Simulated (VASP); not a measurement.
# Hf8HN8 (a cell with a defect) in VASP: single point with PBE

Aim: the single point of Hf8HN8 (a cell with a defect) with PBE.

All numbers are computed with VASP 6.6.1; they aren't measurements. Logs are shortened: lines on timing, memory, paths and dates and some standing lists are left out, and cuts for length are marked.

## Step 1: The cell of the first run

The cell holds a defect, 17 atoms: a = 6.432 Å, b = 6.432 Å, c = 6.432 Å, α = 60.00°, β = 60.00°, γ = 60.00°.

## Step 2: Single point, PBE

The input, INCAR:

```
  PREC = Accurate
  ENCUT = 520
  EDIFF = 1E-6
  ISMEAR = 1
  SIGMA = 0.1
  LREAL = Auto
  LASPH = True
  NELM = 60
  ALGO = Normal
  ISIF = 2
  LWAVE = False
  LCHARG = True
  GGA = PE
  LELF = True
  LVHAR = True
  NBANDS = 74
```

The input, KPOINTS:

```
Automatic mesh
0
Gamma
  4 4 4
```

The input, POSCAR:

```
Hf8HN8
1.0
    0.0000000000      4.5478633500      4.5478633500
    4.5478633500      0.0000000000      4.5478633500
    4.5478633500      4.5478633500      0.0000000000
Hf N H
8 8 1
Direct
    0.0022828302      0.0010525822     -0.0006202913
    0.0022809612      0.0010509331      0.4944243762
    0.0052995216      0.5017374807     -0.0049459490
    0.0022505074      0.5061073350      0.4943937025
    0.5029366153      0.0040691636     -0.0049333057
    0.5072819525      0.0010380699      0.4944119528
    0.5029129778      0.5017319837     -0.0049529852
    0.5029139673      0.5017318737      0.4974538208
    0.2517890077      0.2505880041      0.2508516444
    0.2517929656      0.2505906427      0.7439132928
    0.2761559447      0.7447658910      0.2381092871
    0.2517895574      0.7575228706      0.7439140624
    0.7459706326      0.2749593389      0.2381075280
    0.7587117806      0.2505933913      0.7439167010
    0.7459744805      0.7447627027      0.2381030204
    0.7459698630      0.7447563261      0.7683131025
   -0.1214871595     -0.1226813466      0.3706599936
```

Potentials or basis: VASP PAW PBE potentials, release 64 (Hf_pv, N, H).

Run with:

```bash
$ cat potpaw_PBE.64/Hf_pv/POTCAR potpaw_PBE.64/N/POTCAR potpaw_PBE.64/H/POTCAR > POTCAR
$ mpirun -np 1 vasp_std > vasp.out
```

OUTCAR:

```text
PREC = Accurate
   ENCUT = 520
   EDIFF = 1E-6
   ISMEAR = 1
   LREAL = Auto
   LASPH = True
   NELM = 60
   ISIF = 2
   GGA = PE

 ion  position               nearest neighbor table
   1  0.002  0.001  0.999-  17 1.95  12 2.27  14 2.27  10 2.27  15 2.33  11 2.33  13 2.33   4 3.18
                             6 3.18   2 3.18   3 3.22   7 3.22   5 3.22   5 3.22   7 3.22   3 3.22
   2  0.002  0.001  0.494-  17 1.95  12 2.27  14 2.27   9 2.27  11 2.33  16 2.33  13 2.33   4 3.18
                             6 3.18   1 3.18   3 3.22   8 3.22   5 3.22   5 3.22   8 3.22   3 3.22
   3  0.005  0.502  0.995-  16 2.21  15 2.21  13 2.21  12 2.28   9 2.28  10 2.28   7 3.20   8 3.20
                             5 3.20   1 3.22   2 3.22   4 3.22   4 3.22   2 3.22   1 3.22   5 3.23
   4  0.002  0.506  0.494-  17 1.95  14 2.27   9 2.27  10 2.27  11 2.33  15 2.33  16 2.33   6 3.18
                             2 3.18   1 3.18   8 3.22   7 3.22   3 3.22   3 3.22   7 3.22   8 3.22
   5  0.503  0.004  0.995-  16 2.21  15 2.21  11 2.21  10 2.28  14 2.28   9 2.28   8 3.20   7 3.20
                             3 3.20   2 3.22   1 3.22   6 3.22   6 3.22   1 3.22   2 3.22   3 3.23
   6  0.507  0.001  0.494-  17 1.95  12 2.27   9 2.27  10 2.27  15 2.33  16 2.33  13 2.33   4 3.18
                             2 3.18   1 3.18   8 3.22   7 3.22   5 3.22   5 3.22   7 3.22   8 3.22
   7  0.503  0.502  0.995-  16 2.21  11 2.21  13 2.21  12 2.28   9 2.28  14 2.28   8 3.20   3 3.20
                             5 3.20   6 3.22   1 3.22   4 3.22   4 3.22   1 3.22   6 3.22   5 3.23
   8  0.503  0.502  0.497-  15 2.21  11 2.21  13 2.21  12 2.28  14 2.28  10 2.28   7 3.20   3 3.20
                             5 3.20   6 3.22   2 3.22   4 3.22   4 3.22   2 3.22   6 3.22   5 3.23
   9  0.252  0.251  0.251-   2 2.27   6 2.27   4 2.27   7 2.28   3 2.28   5 2.28
  10  0.252  0.251  0.744-   1 2.27   6 2.27   4 2.27   8 2.28   3 2.28   5 2.28
  11  0.276  0.745  0.238-   5 2.21   7 2.21   8 2.21   4 2.33   2 2.33   1 2.33
  12  0.252  0.758  0.744-   1 2.27   2 2.27   6 2.27   8 2.28   7 2.28   3 2.28
  13  0.746  0.275  0.238-   3 2.21   7 2.21   8 2.21   6 2.33   2 2.33   1 2.33
  14  0.759  0.251  0.744-   1 2.27   2 2.27   4 2.27   8 2.28   7 2.28   5 2.28
  15  0.746  0.745  0.238-   5 2.21   3 2.21   8 2.21   4 2.33   6 2.33   1 2.33
  16  0.746  0.745  0.768-   5 2.21   3 2.21   7 2.21   4 2.33   6 2.33   2 2.33
  17  0.879  0.877  0.371-   4 1.95   6 1.95   2 1.95   1 1.95

  LATTYP: Found a face centered cubic cell.
 ALAT       =     9.0957267000

  Lattice vectors:

 A1 = (   0.0000000000,   4.5478633500,   4.5478633500)
 A2 = (   4.5478633500,   0.0000000000,   4.5478633500)
 A3 = (   4.5478633500,   4.5478633500,   0.0000000000)

Analysis of symmetry for initial positions (statically):
=====================================================================
 Subroutine PRICEL returns:
 Original cell was already a primitive cell.

 Routine SETGRP: Setting up the symmetry group for a
 face centered cubic supercell.

[... 162 lines left out ...]
   EFERMI =   0.00;   METHOD = LEGACY
   ISMEAR =     1;   SIGMA  =   0.10  broadening in eV -4-tet -1-fermi 0-gaus
   EFERMI_NEDOS =   21; number of points for ismear=-14 and -15
   IALGO  =     38    algorithm
   IMIX   =      4    mixing-type and parameters
     AMIX     =   0.40;   BMIX     =  1.00
     AMIX_MAG =   1.60;   BMIX_MAG =  1.00
  volume/ion in A,a.u.               =      11.07        74.68
  Fermi-wavevector in a.u.,A,eV,Ry     =   1.413142  2.670452 27.170440  1.996971
  Thomas-Fermi vector in A             =   2.534818
   LORBIT       =      0    0 simple, 1 ext, 2 COOP (PROOUT), +10 PAW based schemes
   GGA     = PE    functional components
   LHFCALC =     F    Hartree Fock is set to
   AEXX    =    0.0000 exact exchange contribution
   IVDW    =     0    specifies the selected vdW correction
   LEPSILON=     F    determine dielectric tensor
   LRPA    =     F    only Hartree local field effects (RPA)
 non-spin polarized calculation
 Methfessel and Paxton  Order N= 1 SIGMA  =   0.10
  energy-cutoff  :      520.00
  volume of cell :      188.13
 maximum number of plane-waves:      5104
   NGX = 23   NGY = 23   NGZ = 23

 number of electron     121.0000000 magnetization

 Free energy of the ion-electron system (eV)
  ---------------------------------------------------
  ext. energy  EPLUGINS =         0.00000000
  ---------------------------------------------------
  free energy    TOTEN  =      -175.74804515 eV

  energy without entropy =     -175.73602844  energy(sigma->0) =     -175.74403958

 E-fermi :   8.2948     XC(G=0): -12.6808

 val. band max:        8.2650191380   @ k =   0.0000   0.0000   0.0000
 cond. band min:       8.2974075522   @ k =   0.2500   0.0000   0.5000
 fundamental gap:      0.0323884141
 Fermi energy:         8.2947599283

 k-point     1 :       0.0000    0.0000    0.0000
  band No.  band energies     occupation
      1     -23.9334      2.00000
      2     -23.8687      2.00000
      3     -23.8687      2.00000
      4     -23.8687      2.00000
      5     -23.7431      2.00000
      6     -23.7161      2.00000
[... 1789 lines left out ...]
     71      11.2709      0.00000
     72      11.4231      0.00000

 [... further k-points ...]

 [bands above 72 left out]

------------------------ aborting loop because EDIFF is reached ----------------------------------------

  FORCE on cell =-STRESS in cart. coord.  units (eV):
  Direction    XX          YY          ZZ          XY          YZ          ZX
  --------------------------------------------------------------------------------------
  -------------------------------------------------------------------------------------
  Total        2.5189479      2.5167510      2.5262812      0.0043611      0.0000669     -0.0032057
  in kB       21.4524819     21.4337725     21.5149360      0.0371413      0.0005695     -0.0273010
  external PRESSURE =      21.4670635 kB  Pullay stress =       0.0000000 kB

 VOLUME and BASIS-vectors are now :
 -----------------------------------------------------------------------------
  energy-cutoff  :      520.00
  volume of cell :      188.13
      direct lattice vectors                 reciprocal lattice vectors
     0.000000000  4.547863350  4.547863350    -0.109941738  0.109941738  0.109941738
     4.547863350  0.000000000  4.547863350     0.109941738 -0.109941738  0.109941738
     4.547863350  4.547863350  0.000000000     0.109941738  0.109941738 -0.109941738

 POSITION                                       TOTAL-FORCE (eV/Angst)
 -----------------------------------------------------------------------------------
      4.54983      4.55542      0.01517        -0.005463     -0.005970      0.006959
      2.25335      2.25895      0.01515         0.005659      0.004521      0.007259
      6.80720      4.54947      2.30593         0.014793     -0.014976     -0.014512
      4.55014      2.25867      2.31194        -0.006054      0.006757     -0.006690
      4.54393      6.81271      2.30579        -0.015433      0.014976     -0.013512
      2.25324      4.55557      2.31177         0.006579     -0.006756     -0.005546
[... 9 lines left out ...]
      6.88123      6.88675      6.77962         0.005180      0.005228     -0.005515
      5.67564      5.68107      7.98528         0.000167     -0.000021     -0.000349
 -----------------------------------------------------------------------------------
    total drift:                               -0.001987     -0.001653      0.007942

  FREE ENERGIE OF THE ION-ELECTRON SYSTEM (eV)
  ---------------------------------------------------
  free  energy   TOTEN  =      -175.7480451469 eV

  energy  without entropy=     -175.7360284383  energy(sigma->0) =     -175.74403958
```

Run time: 34 min. Hardware: 1 thread of Oxide Virtual Turin-like, shared host; peak memory 0.49 GiB.

Results:

* Free energy: -175.7480 eV
* Pressure: 2.1 GPa
* Largest force: 0.027 eV/Å
* Band gap on the k mesh: zero (an odd number of electrons rules out a gap without spin polarisation)

Forces on the atoms (eV/Å):
```
Hf  -0.005 -0.006  0.007
Hf   0.006  0.005  0.007
Hf   0.015 -0.015 -0.015
Hf  -0.006  0.007 -0.007
Hf  -0.015  0.015 -0.014
Hf   0.007 -0.007 -0.006
Hf   0.016  0.015  0.016
Hf  -0.016 -0.015  0.016
N   -0.012 -0.012  0.011
N    0.012  0.012  0.011
N   -0.006  0.006  0.005
N   -0.012  0.012 -0.013
N    0.005 -0.005  0.005
N    0.012 -0.011 -0.013
N   -0.005 -0.005 -0.006
N    0.005  0.005 -0.006
H    0.000  0.000  0.000
```

Levels at points of the mesh, in eV from the Fermi level:
| k point | band 56 | band 57 | band 58 | band 59 | band 60 | band 61 | band 62 | band 63 | band 64 | band 65 |
| --- | --- | --- | --- | --- | --- | --- | --- | --- | --- | --- |
| (0.00, 0.00, 0.00) | -3.67 | -2.99 | -2.99 | -2.99 | -0.43 | -0.43 | -0.43 | -0.03 | 1.86 | 1.86 |
| (0.50, 0.00, 0.00) | -4.83 | -2.87 | -0.72 | -0.72 | -0.65 | -0.65 | -0.65 | 0.34 | 0.49 | 1.10 |
| (0.00, 0.50, 0.00) | -4.83 | -2.87 | -0.72 | -0.72 | -0.65 | -0.65 | -0.65 | 0.34 | 0.49 | 1.10 |
| (0.00, 0.00, 0.50) | -4.83 | -2.87 | -0.72 | -0.72 | -0.65 | -0.65 | -0.65 | 0.34 | 0.49 | 1.10 |
| (0.50, 0.50, 0.50) | -4.83 | -2.87 | -0.72 | -0.72 | -0.65 | -0.65 | -0.65 | 0.34 | 0.49 | 1.10 |
| (0.50, 0.50, 0.00) | -3.73 | -3.27 | -2.43 | -0.66 | 0.70 | 1.16 | 1.24 | 1.33 | 1.49 | 1.49 |
| (0.00, 0.50, 0.50) | -3.73 | -3.27 | -2.43 | -0.66 | 0.70 | 1.16 | 1.24 | 1.33 | 1.49 | 1.49 |
| (0.50, 0.00, 0.50) | -3.73 | -3.27 | -2.43 | -0.66 | 0.70 | 1.16 | 1.24 | 1.33 | 1.49 | 1.49 |

Caveat: spin-orbit coupling is left out, which moves the levels of the heavy elements.

The gap in the log of VASP goes by the Fermi energy; the results here count the filled bands.